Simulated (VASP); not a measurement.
Write the native input for VASP 6.6.1 that does the following.

| Item | Value |
| --- | --- |
| Task | single point |
| Functional | PBEsol |
| Potentials or basis | VASP PAW PBE potentials, release 64 (Ti_sv, Co) |
| Cutoff | 520 eV |
| k mesh | 12 × 12 × 12 |
| Occupations | gaussian, width 0.15 eV |
| Spin | collinear spin, ferromagnetic start |
| Starting moments | [0.4, 0.88, 0.88, 0.88] μB |
| Fixed moment | 3.04 μB |
| Dipole correction | no |
| Further INCAR settings | ALGO = Normal; EDIFF = 1e-06; NBANDS = 32 |

The structure of TiCo3 lies in POSCAR:

```
TiCo3
1.0
    3.2054594305      0.0000000000      0.0000000000
    0.0000000000      3.2054594305      0.0000000000
    0.0000000000      0.0000000000      3.2054594305
Ti Co
1 3
Direct
    0.0000000000      0.0000000000      0.0000000000
    0.0000000000      0.5000000000      0.5000000000
    0.5000000000      0.0000000000      0.5000000000
    0.5000000000      0.5000000000      0.0000000000
```

One way to write it, as run:

INCAR

```
  ALGO = Normal
  EDIFF = 1E-6
  ENCUT = 520
  GGA = PS
  ISIF = 2
  ISMEAR = 0
  ISPIN = 2
  LASPH = True
  LCHARG = False
  LMAXMIX = 4
  LORBIT = 11
  LREAL = False
  LWAVE = False
  MAGMOM = 0.4 0.88 0.88 0.88
  NBANDS = 32
  NELM = 150
  NUPDOWN = 3.04
  PREC = Accurate
  SIGMA = 0.15
```

KPOINTS

```
k-points
0
Gamma
  12 12 12
```

Potentials or basis: VASP PAW PBE potentials, release 64 (Ti_sv, Co).

The run is started by

```console
$ cat potpaw_PBE.64/Ti_sv/POTCAR potpaw_PBE.64/Co/POTCAR > POTCAR
$ mpirun -np 1 vasp_std > vasp.out
```

Results of the run:

The pressure is 138.5 GPa, the net moment is 3.04 μB per cell and the site moments are Ti -0.04; Co +1.01 μB. The valence electrons inside the program's atomic spheres are Ti 11.25; Co 9.19.

Caveat: the cell stands under pressure; the PAW data sets were made with another functional, which shifts forces and pressure a little; the total moment is fixed, so each spin has its own Fermi level and the state may be an excited one.

Wall time 75 s on 1 thread of Intel(R) Xeon(R) 6975P-C (Granite Rapids) (shared host), peak memory 0.23 GiB.
